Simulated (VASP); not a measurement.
Crystal: Al3Si2I.

```
Al Si I
1.0
     3.91398    0.00000    0.00000
    -1.95699    3.38960    0.00000
     0.00000    0.00000    9.41964
Al Si I
3 2 1
Direct
  0.00000 0.00000 0.93466
  0.66667 0.33333 0.54667
  0.33333 0.66667 0.64968
  0.00000 0.00000 0.63827
  0.33333 0.66667 0.42258
  0.66667 0.33333 0.80944
```

The cell was generated, and may not be a known phase.

| Property | Result |
| --- | --- |
| Program | VASP 6.6.1 |
| Task | relaxation of cell and atoms |
| Functional | PBE |
| Potentials or basis | VASP PAW PBE potentials, release 64 (Al, Si, I) |
| Cutoff | 500 eV |
| k mesh | 4 × 4 × 2 |
| Occupations | gaussian, width 0.15 eV |
| Spin | no spin polarisation |

At the start: pressure 37.6 GPa; volume 20.83 Å³/atom.

How do energy, volume and symmetry change on relaxing?

Over 24 steps the energy falls by 1381.5 meV/atom and the volume is 36.98 Å³/atom (+77.5 %); space group P3m1 (No. 156, to 0.1 Å) before and after.

The path:
| step | energy change (eV) | largest force (eV/Å) | pressure (GPa) | volume (Å³) |
| --- | --- | --- | --- | --- |
| 1 | 0.0000 | 4.8412 | 37.60 | 124.97 |
| 2 | -5.4986 | 1.3016 | -4.06 | 235.81 |
| 3 | -6.2258 | 1.2717 | 0.00 | 188.85 |
| 4 | -6.2280 | 1.2434 | -0.37 | 191.19 |
| 5 | -6.5014 | 1.0067 | -0.20 | 191.28 |
| 6 | -7.1566 | 1.1204 | 0.68 | 191.06 |
| 7 | -6.8689 | 2.3621 | 6.08 | 188.68 |
| 8 | -7.3196 | 1.5569 | 2.25 | 190.42 |
| 9 | -7.5159 | 1.5984 | 1.61 | 196.88 |
| 10 | -7.9325 | 1.2769 | 0.00 | 216.27 |
| 11 | -8.0324 | 0.7110 | -2.01 | 255.14 |
| 12 | -8.1174 | 0.5526 | -1.36 | 237.70 |
| 13 | -8.2207 | 0.3962 | -0.43 | 234.06 |
| 14 | -8.2213 | 0.3850 | -0.35 | 233.79 |
| 15 | -8.2398 | 0.2527 | -0.10 | 230.67 |
| 16 | -8.2455 | 0.2496 | 0.18 | 227.85 |
| 17 | -8.2550 | 0.1386 | -0.01 | 228.24 |
| 18 | -8.2579 | 0.1796 | -0.18 | 228.63 |
| 19 | -8.2658 | 0.1995 | -0.03 | 226.56 |
| 20 | -8.2688 | 0.1945 | 0.17 | 224.50 |
| 21 | -8.2752 | 0.1337 | 0.05 | 224.54 |
| 22 | -8.2794 | 0.1560 | -0.14 | 224.61 |
| 23 | -8.2860 | 0.1057 | -0.11 | 223.46 |
| 24 | -8.2893 | 0.0750 | -0.08 | 221.87 |

Final structure:
```
Al Si I
1.0
     4.20398    0.00000    0.00000
    -2.10199    3.64075    0.00000
     0.00000    0.00000   14.49570
Al Si I
3 2 1
Direct
  0.00000 0.00000 0.99421
  0.66667 0.33333 0.47036
  0.33333 0.66667 0.61904
  0.00000 0.00000 0.61069
  0.33333 0.66667 0.43690
  0.66667 0.33333 0.87011
```

Caveat: the k points lie up to 0.43 Å⁻¹ apart in the final cell; the volume moved by over 15 % at a fixed basis, so the end points are rough; the relaxation stopped at a loose force limit of 0.08 eV/Å, so its end isn't a converged minimum.

Time and hardware: the PBE cell relaxation behind this (6 atoms in its input) took 8.1 min (wall time) on one MPI rank of Intel Xeon (Emerald Rapids). Launch command: `mpirun -np 1 vasp_std > vasp.out`. The host was shared with other jobs, which can slow a run.
